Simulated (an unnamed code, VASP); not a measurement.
## RbBr: VASP beside the unnamed code

POSCAR

```
RbBr
1.0
    3.8092670000      0.0000000000      0.0000000000
    0.0000000000      3.8092670000      0.0000000000
    0.0000000000      0.0000000000      3.8092670000
Rb Br
1 1
Direct
    0.0000000000      0.0000000000      0.0000000000
    0.5000000000      0.5000000000      0.5000000000
```

The input INCAR.step1:

```
ALGO = Normal
EDIFF = 1E-5
ENCUT = 550
GGA = PE
GGA_COMPAT = F
ISMEAR = 0
LASPH = T
LCHARG = F
LREAL = F
LWAVE = T
NBANDS = 15
NELM = 120
PREC = Accurate
SIGMA = 0.0902
```

INCAR.step2

```
ALGO = Normal
EDIFF = 1E-6
ENCUT = 550
GGA_COMPAT = F
ISIF = 2
ISMEAR = 0
ISTART = 1
LASPH = T
LCHARG = T
LELF = T
LMIXTAU = T
LREAL = F
LVHAR = T
LWAVE = F
METAGGA = R2SCAN
NBANDS = 15
NELM = 120
PREC = Accurate
SIGMA = 0.0902
```

The input KPOINTS:

```
k-points
0
Gamma
  7 7 7
```

Input for the unnamed code:

```yaml
crystal:
  lattice:
    - [3.809267, 0.0, 0.0]
    - [0.0, 3.809267, 0.0]
    - [0.0, 0.0, 3.809267]
  atoms:
    - { symbol: Rb, position: [0.0, 0.0, 0.0] }
    - { symbol: Br, position: [0.5, 0.5, 0.5] }
  symmetry: { tolerance: 0.0003 }
kpoints:
  mp_grid: { grid: [7, 7, 7], shift: [0, 0, 0] }
  band_path:
    path:
      - [0.0, 0.0, 0.0]
      - [0.0, 0.5, 0.0]
      - [0.5, 0.5, 0.0]
      - [0.0, 0.0, 0.0]
      - [0.5, 0.5, 0.5]
      - [0.0, 0.5, 0.0]
      - [0.5, 0.5, 0.5]
      - [0.5, 0.5, 0.0]
    npoints: 8
magnetization:
  spin_polarized: false
scf:
  occupations: { method: gaussian, width: 0.0902 }
  lower_state_search: "off"
  max_iter: 200
hamiltonian:
  pseudopotentials: { kind: paw }
  xc: r2scan
basis:
  ecutwfc: 500
  fft_grid_basis: typed
output:
  forces: true
  stress: true
  eigenvalues: true
  bader: true
  populations: true
  elf: true
  write_potential: true
  volumetric_format: npy
  dos:
    e_range: [-12, 8]
    de: 0.05
    projected: { site_lists: { Br: [Br], Rb: [Rb] } }
checkpoint:
  read: saved_state
```

Alike in both runs: task single point; functional r2SCAN; k mesh 7 × 7 × 7; occupations gaussian, width 0.0902 eV; no spin polarisation.

|  | VASP | unnamed code |
| --- | --- | --- |
| version | VASP 6.6.1 | unnamed code |
| potentials or method | VASP PAW PBE potentials, release 64 (Rb_sv, Br) | PAW plane waves |
| plane-wave cutoff (eV) | 550 | 500 |
| valence electrons in the cell | 16 | 16 |

VASP gave:

```
gap on the k mesh at the Fermi level (eV) : 5.74
pressure (GPa)                            : 7.7
```

**Question.** What did the unnamed code give for the same quantities?

**Answer.** gap on the k mesh at the Fermi level (eV): 5.74; pressure (GPa): 7.6.

VASP's potentials were made for PBE, not for r2SCAN.
